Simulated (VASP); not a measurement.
# NbTe (Fm-3m) in VASP: further runs, part 2 of 2

VASP 6.6.1. Earlier steps stand in the parts before.

### Step 6. Single point, PBE, collinear spin

This run uses another cell than the first one, of 23.00 Å³/atom.

INCAR reads:

```
PREC = Accurate
ENCUT = 500
EDIFF = 1E-6
ISMEAR = 0
SIGMA = 0.1
LREAL = False
LASPH = True
NELM = 200
ALGO = Normal
ISIF = 2
LWAVE = False
LCHARG = True
ISPIN = 2
MAGMOM = 1 0
LORBIT = 11
LMAXMIX = 4
GGA = PE
LELF = True
LVHAR = True
NBANDS = 20
GGA_COMPAT = False
```

KPOINTS reads:

```
Automatic mesh
0
Gamma
  6 6 6
```

POSCAR reads:

```
NbTe
1.0
    0.0000000000      2.8436630671      2.8436630671
    2.8436630671      0.0000000000      2.8436630671
    2.8436630671      2.8436630671      0.0000000000
Nb Te
1 1
Direct
    0.0000000000      0.0000000000      0.0000000000
    0.5000000000      0.5000000000      0.5000000000
```

Potentials or basis: VASP PAW PBE potentials, release 64 (Nb_sv, Te).

Run with:

```bash
> cat potpaw_PBE.64/Nb_sv/POTCAR potpaw_PBE.64/Te/POTCAR > POTCAR
> mpirun -np 1 vasp_std > vasp.out
```

OUTCAR:

```text
PREC = Accurate
   ENCUT = 500
   EDIFF = 1E-6
   ISMEAR = 0
   LREAL = False
   LASPH = True
   NELM = 200
   ISIF = 2
   ISPIN = 2
   LORBIT = 11
   GGA = PE

 ion  position               nearest neighbor table
   1  0.000  0.000  0.000-   2 2.84   2 2.84   2 2.84   2 2.84   2 2.84   2 2.84
   2  0.500  0.500  0.500-   1 2.84   1 2.84   1 2.84   1 2.84   1 2.84   1 2.84

  LATTYP: Found a face centered cubic cell.
 ALAT       =     5.6873261342

  Lattice vectors:

 A1 = (   0.0000000000,   2.8436630671,   2.8436630671)
 A2 = (   2.8436630671,   0.0000000000,   2.8436630671)
 A3 = (   2.8436630671,   2.8436630671,   0.0000000000)

Analysis of symmetry for initial positions (statically):
=====================================================================
 Subroutine PRICEL returns:
 Original cell was already a primitive cell.

 Routine SETGRP: Setting up the symmetry group for a
 face centered cubic supercell.

 Subroutine GETGRP returns: Found 48 space group operations
 (whereof 48 operations were pure point group operations)
 out of a pool of 48 trial point group operations.

The static configuration has the point symmetry O_h .

Analysis of symmetry for dynamics (positions and initial velocities):
=====================================================================
 Subroutine PRICEL returns:
 Original cell was already a primitive cell.

 Routine SETGRP: Setting up the symmetry group for a
 face centered cubic supercell.

 Subroutine GETGRP returns: Found 48 space group operations
 (whereof 48 operations were pure point group operations)
 out of a pool of 48 trial point group operations.

The dynamic configuration has the point symmetry O_h .

Analysis of structural, dynamic, and magnetic symmetry:
=====================================================================
 Subroutine PRICEL returns:
 Original cell was already a primitive cell.

 Routine SETGRP: Setting up the symmetry group for a
 face centered cubic supercell.

 Subroutine GETGRP returns: Found 48 space group operations
 (whereof 48 operations were pure point group operations)
 out of a pool of 48 trial point group operations.

The overall configuration has the point symmetry O_h .

 Subroutine INISYM returns: Found 48 space group operations
 (whereof 48 operations are pure point group operations),
 and found     1 'primitive' translations

----------------------------------------------------------------------------------------

                                     Primitive cell

  volume of cell :      45.9901

  direct lattice vectors                    reciprocal lattice vectors
     0.000000000  2.843663067  2.843663067    -0.175829551  0.175829551  0.175829551
     2.843663067  0.000000000  2.843663067     0.175829551 -0.175829551  0.175829551
     2.843663067  2.843663067  0.000000000     0.175829551  0.175829551 -0.175829551

  length of vectors
     4.021546876  4.021546876  4.021546876     0.304545716  0.304545716  0.304545716

  position of ions in fractional coordinates (direct lattice)
     0.000000000  0.000000000  0.000000000
     0.500000000  0.500000000  0.500000000

  ion indices of the primitive-cell ions
   primitive index   ion index
                 1           1
                 2           2

----------------------------------------------------------------------------------------

[... 57 lines left out ...]
   LASPH  =      T    aspherical Exc in radial PAW
   ENCUT  =  500.0 eV  36.75 Ry    6.06 a.u.   7.33  7.33  7.33*2*pi/ulx,y,z
   NELM   =    200;   NELMIN=  2; NELMDL= -5     # of ELM steps
   EDIFF  = 0.1E-05   stopping-criterion for ELM
   LREAL  =      F    real-space projection
   EDIFFG = 0.1E-04   stopping-criterion for IOM
   NSW    =      0    number of steps for IOM
   IBRION =     -1    ionic relax: 0-MD 1-quasi-New 2-CG
   NFREE  =      0    steps in history (QN), initial steepest desc. (CG)
   ISIF   =      2    stress and relaxation
   ISYM   =      2    0-nonsym 1-usesym 2-fastsym
   POTIM  = 0.5000    time-step for ionic-motion
   TEBEG  =    0.0;   TEEND  =   0.0 temperature during run
   PSTRESS=    0.0 pullay stress
   NELECT =      19.0000    total number of electrons
   NUPDOWN=      -1.0000    fix difference up-down
   EMIN   =  10.00;   EMAX   =-10.00  energy-range for DOS
   EFERMI =   0.00;   METHOD = LEGACY
   ISMEAR =     0;   SIGMA  =   0.10  broadening in eV -4-tet -1-fermi 0-gaus
   EFERMI_NEDOS =   21; number of points for ismear=-14 and -15
   IALGO  =     38    algorithm
   IMIX   =      4    mixing-type and parameters
     AMIX     =   0.40;   BMIX     =  1.00
     AMIX_MAG =   1.60;   BMIX_MAG =  1.00
  volume/ion in A,a.u.               =      23.00       155.18
  Fermi-wavevector in a.u.,A,eV,Ry     =   1.219283  2.304111 20.227119  1.486651
  Thomas-Fermi vector in A             =   2.354541
   LORBIT       =     11    0 simple, 1 ext, 2 COOP (PROOUT), +10 PAW based schemes
   GGA     = PE    functional components
   LHFCALC =     F    Hartree Fock is set to
   AEXX    =    0.0000 exact exchange contribution
   IVDW    =     0    specifies the selected vdW correction
   LEPSILON=     F    determine dielectric tensor
   LRPA    =     F    only Hartree local field effects (RPA)
 spin polarized calculation
 Gauss-broadening in eV      SIGMA  =   0.10
  energy-cutoff  :      500.00
  volume of cell :       45.99
 maximum number of plane-waves:      1211
 NGX is ok and might be reduce to    30

 number of electron      19.0000000 magnetization      -0.0088018

 number of electron      19.0000000 magnetization       0.0000871

 Free energy of the ion-electron system (eV)
  ---------------------------------------------------
  ext. energy  EPLUGINS =         0.00000000
  ---------------------------------------------------
  free energy    TOTEN  =       -12.60625357 eV

  energy without entropy =      -12.59891603  energy(sigma->0) =      -12.60258480

 E-fermi :  10.4078     XC(G=0): -11.0257

 val. band max:       10.3725854670   @ k =   0.3333   0.0000   0.0000
 cond. band min:      10.4732305389   @ k =  -0.3333   0.1667   0.0000
 fundamental gap:      0.1006450718
 Fermi energy:        10.4077996733

 spin component 1

 k-point     1 :       0.0000    0.0000    0.0000
  band No.  band energies     occupation
      1     -45.1679      1.00000
      2     -21.2626      1.00000
      3     -21.2626      1.00000
      4     -21.2626      1.00000
      5      -3.4106      1.00000
      6       8.8812      1.00000
[... 344 lines left out ...]
      6       5.0002      1.00000
[... 12 lines left out ...]
     19      22.3800      0.00000
     20      22.9267      0.00000
 Fermi energy:        10.4077996733

 spin component 2

 k-point     1 :       0.0000    0.0000    0.0000
  band No.  band energies     occupation
      1     -45.1678      1.00000
      2     -21.2625      1.00000
      3     -21.2625      1.00000
      4     -21.2625      1.00000
      5      -3.4106      1.00000
      6       8.8812      1.00000
[... 357 lines left out ...]
     19      22.3800      0.00000
     20      22.9268      0.00000

------------------------ aborting loop because EDIFF is reached ----------------------------------------

  FORCE on cell =-STRESS in cart. coord.  units (eV):
  Direction    XX          YY          ZZ          XY          YZ          ZX
  --------------------------------------------------------------------------------------
  -------------------------------------------------------------------------------------
  Total       -0.0701363     -0.0701363     -0.0701363     -0.0000000     -0.0000000      0.0000000
  in kB       -2.4433704     -2.4433704     -2.4433704     -0.0000000     -0.0000000      0.0000000
  external PRESSURE =      -2.4433704 kB  Pullay stress =       0.0000000 kB

 VOLUME and BASIS-vectors are now :
 -----------------------------------------------------------------------------
  energy-cutoff  :      500.00
  volume of cell :       45.99
      direct lattice vectors                 reciprocal lattice vectors
     0.000000000  2.843663067  2.843663067    -0.175829551  0.175829551  0.175829551
     2.843663067  0.000000000  2.843663067     0.175829551 -0.175829551  0.175829551
     2.843663067  2.843663067  0.000000000     0.175829551  0.175829551 -0.175829551

 POSITION                                       TOTAL-FORCE (eV/Angst)
 -----------------------------------------------------------------------------------
      0.00000      0.00000      0.00000         0.000000      0.000000     -0.000000
      2.84366      2.84366      2.84366        -0.000000     -0.000000      0.000000
 -----------------------------------------------------------------------------------
    total drift:                               -0.000000      0.000000      0.000000

  FREE ENERGIE OF THE ION-ELECTRON SYSTEM (eV)
  ---------------------------------------------------
  free  energy   TOTEN  =       -12.6062535651 eV

  energy  without entropy=      -12.5989160330  energy(sigma->0) =      -12.60258480

 total charge

# of ion       s       p       d       tot
------------------------------------------
    1        2.117   5.951   2.601  10.670
    2        1.329   2.059   0.104   3.493
--------------------------------------------------
tot          3.447   8.011   2.705  14.162

 magnetization (x)

# of ion       s       p       d       tot
------------------------------------------
    1        0.000  -0.000   0.000   0.000
    2        0.000   0.000  -0.000   0.000
--------------------------------------------------
tot          0.000   0.000   0.000   0.000
```

stdout:

```text
POSCAR found type information on POSCAR NbTe
 POSCAR found :  2 types and       2 ions
 scaLAPACK will be used
 LDA part: xc-table for (Slater+PW92), standard interpolation
 POSCAR, INCAR and KPOINTS ok, starting setup
 FFT: planning ... GRIDC
 FFT: planning ... GRID_SOFT
 FFT: planning ... GRID
 WAVECAR not read
 entering main loop
```

Wall time 28 s (1 thread of Intel Xeon Platinum 8375C at 2.90GHz (Ice Lake), shared host); peak memory 0.19 GiB.

Results:

- Free energy: -12.6063 eV
- Pressure: -0.2 GPa
- Net moment: 0.00 μB per cell
- Valence electrons inside the program's atomic spheres: Nb 10.67; Te 3.49

Caveat: spin-orbit coupling is left out, which moves the levels of the heavy elements.

### Step 7. Overview

| task | spin | cell | k mesh | gap on the mesh (eV) | pressure (GPa) |
| --- | --- | --- | --- | --- | --- |
| relaxation of cell and atoms | off | relaxed from a = 4.262 Å, angles 60.0°, 2 atoms | 6 × 6 × 6 | - | 0.0 |
| single point | off | a = 4.029 Å, angles 60.0°, 2 atoms | 16 × 16 × 16 | none | -0.2 |
| single point | off | a = 4.262 Å, angles 60.0°, 2 atoms | 6 × 6 × 6 | none | -12.0 |
| single point | off | a = 4.022 Å, angles 60.0°, 2 atoms | 6 × 6 × 6 | none | -0.2 |
| single point | collinear | a = 4.022 Å, angles 60.0°, 2 atoms | 6 × 6 × 6 | none | -0.2 |

Alike in all rows: level PBE; potentials or basis VASP PAW PBE potentials, release 64 (Nb_sv, Te); cutoff (eV) 500; smearing gaussian 0.1 eV.

Caveats: spin-orbit coupling is left out, which moves the levels of the heavy elements; an odd number of electrons without spin polarisation forces a metal (at least some runs); a magnetic or distorted state may lie lower (at least some runs); the volume moved by over 15 % at a fixed basis, so the end points are rough (at least some runs); the highest band is partly filled, so the run has too few bands (at least some runs); the cell stands under tension (at least some runs).

Total energies depend on the potentials used, so only differences within one code and one set of settings carry meaning.

The gap in the log of VASP goes by the Fermi energy; the results here count the filled bands.